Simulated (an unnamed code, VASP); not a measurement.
Zn: VASP beside the unnamed code

```
CELL_PARAMETERS angstrom
2.66480 0.00000 0.00000
-1.33240 2.30778 0.01154
0.00000 0.02473 4.94670
ATOMIC_POSITIONS crystal
Zn 0.33333 0.66667 0.25000
Zn 0.66667 0.33333 0.75000
```

Change from the starting cell: strain +0.0100 x Voigt [0, 0, 0, 1, 0, 0], atoms carried along.

Alike in both runs: task single point; functional PBEsol; k mesh 24 × 24 × 10; occupations gaussian, width 0.15 eV; no spin polarisation.

|  | VASP | unnamed code |
| --- | --- | --- |
| version | VASP 6.6.1 | unnamed code |
| potentials or method | VASP PAW PBE potentials, release 64 (Zn) | scalar-relativistic, plane waves, PAW |
| plane-wave cutoff (eV) | 520 | 420 |
| valence electrons in the cell | 24 | 24 |

```tsv
	VASP	unnamed code	unnamed code less VASP
gap on the k mesh at the Fermi level (eV)	none	none	-
pressure (GPa)	-5.0	-5.4	-0.34
traceless stress, the component that is largest in VASP (GPa)	1.92	2.05	+0.127
```

VASP's potentials were made for PBE, not for PBEsol. A gap of «none» marks a metal or a gap that the smearing closes.

How long it took:

|  | VASP | unnamed code |
| --- | --- | --- |
| wall time | not given | 31 s |
| run on | 1 core | 1 thread |
| processor | virtual AMD Turin | Arm Neoverse V2 |
| launch command | `mpirun -np 1 vasp_std > vasp.out` | `dft run input.yaml --threads 1 --pin off --max-ram 2560MiB --backend cpu --events-out ev --progress --plain --runs-dir out` |

Each run was timed once on a host shared with other jobs, which can slow it. A time includes anything else that the run computed. The unnamed code was a development build. These times show the scale of the cost.
